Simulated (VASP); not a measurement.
A run of VASP 6.6.1:

Contents of INCAR:

```
SYSTEM = KNa3H4
PREC     = Accurate       ! precision mode
ENCUT    = 500            ! plane-wave cutoff, eV
EDIFF    = 1E-6           ! SCF threshold, eV
ISMEAR   = 0              ! smearing method
SIGMA    = 0.01           ! smearing width, eV
LREAL    = .FALSE.        ! projectors in reciprocal space
LASPH    = .TRUE.         ! aspherical terms in the spheres
NELM     = 120            ! most SCF steps
ALGO     = Normal         ! electronic algorithm
ISIF     = 2              ! what is computed and relaxed
LWAVE    = .FALSE.        ! write WAVECAR
LCHARG   = .TRUE.         ! write CHGCAR
GGA      = CA             ! functional
LELF     = .TRUE.         ! ELF
LVHAR    = .TRUE.       
NBANDS   = 27             ! bands
GGA_COMPAT= .FALSE.
```

File KPOINTS:

```
regular mesh
0
G
  4 4 4
  0 0 0
```

File POSCAR:

```
KNa3H4
1.0
    5.1186400000      0.0000000000      0.0000000000
    0.0000000000      5.1186400000      0.0000000000
    0.0000000000      0.0000000000      5.1186400000
K Na H
1 3 4
Direct
    0.5000000000      0.5000000000      0.5000000000
    0.0000000000      0.0000000000      0.5000000000
    0.0000000000      0.5000000000      0.0000000000
    0.5000000000      0.0000000000      0.0000000000
    0.0000000000      0.0000000000      0.0000000000
    0.5000000000      0.5000000000      0.0000000000
    0.5000000000      0.0000000000      0.5000000000
    0.0000000000      0.5000000000      0.5039072879
```

Potentials or basis: VASP PAW LDA potentials, release 64 (K_sv, Na_pv, H).

Launch:

```sh
$ cat potpaw_LDA.64/K_sv/POTCAR potpaw_LDA.64/Na_pv/POTCAR potpaw_LDA.64/H/POTCAR > POTCAR
$ mpirun -np 1 vasp_std > vasp.out
```

Hardware: 1 thread of Intel Xeon 8481C, with other jobs on the host.

Estimate the wall time of this run.

It took 93 s on 1 thread of Intel Xeon 8481C, on a shared host, peak memory 0.25 GiB. Counts: scf iterations 13, k points 27.
